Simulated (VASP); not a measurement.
Write the native input for VASP 6.6.1 that does the following.

```yaml
Task: single point
Functional: PBEsol
Potentials_or_basis: VASP PAW PBE potentials, release 64 (Ti_sv, Pb_d)
Cutoff: 500 eV
k_mesh: 6 × 6 × 6
Occupations: gaussian, width 0.05 eV
Spin: no spin polarisation
Dipole_correction: no
Further_INCAR_settings: ALGO = Normal; EDIFF = 1e-06; NBANDS = 20
```

The structure of TiPb lies in POSCAR:

```
TiPb
1.0
    3.5281874950      0.0000000000      0.0000000000
    0.0000000000      3.5281874950      0.0000000000
    0.0000000000      0.0000000000      3.5281874950
Ti Pb
1 1
Direct
    0.0000000000      0.0000000000      0.0000000000
    0.5000000000      0.5000000000      0.5000000000
```

These files were run (other wordings do the same):

INCAR

```
ALGO     = Normal         # electronic algorithm
EDIFF    = 1E-6           # SCF threshold, eV
ENCUT    = 500            # plane-wave cutoff, eV
GGA      = PS             # functional
GGA_COMPAT= False        
ISIF     = 2              # what is computed and relaxed
ISMEAR   = 0              # smearing method
LASPH    = True           # aspherical terms in the spheres
LCHARG   = True           # write CHGCAR
LELF     = True           # ELF
LREAL    = False          # projectors in reciprocal space
LVHAR    = True         
LWAVE    = False          # write WAVECAR
NBANDS   = 20             # bands
NELM     = 120            # most SCF steps
PREC     = Accurate       # precision mode
SIGMA    = 0.05           # smearing width, eV
```

KPOINTS

```
k-points
0
Gamma
  6 6 6
```

Potentials or basis: VASP PAW PBE potentials, release 64 (Ti_sv, Pb_d).

Launch:

```console
$ cat potpaw_PBE.64/Ti_sv/POTCAR potpaw_PBE.64/Pb_d/POTCAR > POTCAR
$ mpirun -np 1 vasp_std > vasp.out
```

Results of the run:

```json
{"Pressure": "-5.5 GPa", "Band gap on the k mesh": "zero (bands 13 and 14 overlap by 1.59 eV)"}
```

Caveat: the cell stands under tension; the PAW data sets were made with another functional, which shifts forces and pressure a little; spin-orbit coupling is left out, which moves the levels of the heavy elements.

It took 21 s on 1 thread of Intel(R) Xeon(R) Processor (Emerald Rapids), on a shared host, peak memory 0.16 GiB.
